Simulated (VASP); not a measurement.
Wanted: the native input for a VASP 6.6.1 run.

- Task: single point
- Functional: PBE
- Potentials or basis: VASP PAW PBE potentials, release 64 (Tl_d, Cl)
- Cutoff: 500 eV
- k mesh: 4 × 4 × 4
- Occupations: gaussian, width 0.01 eV
- Spin: no spin polarisation
- Dipole correction: no
- Further INCAR settings: ALGO = Normal; EDIFF = 1e-06; NBANDS = 17

The structure of TlCl lies in POSCAR:

```
TlCl
1.0
    3.7936346945      0.0000000000      0.0000000000
    0.0000000000      3.7936346945      0.0000000000
    0.0000000000      0.0000000000      3.7936346945
Tl Cl
1 1
Direct
    0.0000000000      0.0000000000      0.0000000000
    0.5000000000      0.5000000000      0.5000000000
```

These files were run (other wordings do the same):

INCAR

```
PREC = Accurate
ENCUT = 500
EDIFF = 1E-6
ISMEAR = 0
SIGMA = 0.01
LREAL = F
LASPH = T
NELM = 120
ALGO = Normal
ISIF = 2
LWAVE = F
LCHARG = F
GGA = PE
NBANDS = 17
GGA_COMPAT = F
```

KPOINTS

```
Automatic mesh
0
Gamma
  4 4 4
```

Potentials or basis: VASP PAW PBE potentials, release 64 (Tl_d, Cl).

Launch:

```bash
$ cat potpaw_PBE.64/Tl_d/POTCAR potpaw_PBE.64/Cl/POTCAR > POTCAR
$ mpirun -np 1 vasp_std > vasp.out
```

It gave:

```yaml
Pressure: 2.3 GPa
Band_gap_on_the_k_mesh: 1.99 eV, direct
```

Caveat: spin-orbit coupling is left out, which moves the levels of the heavy elements.

Run time: 3.6 s on 1 thread of Intel(R) Xeon(R) 6975P-C (Granite Rapids), with other jobs on the host, peak memory 0.15 GiB.
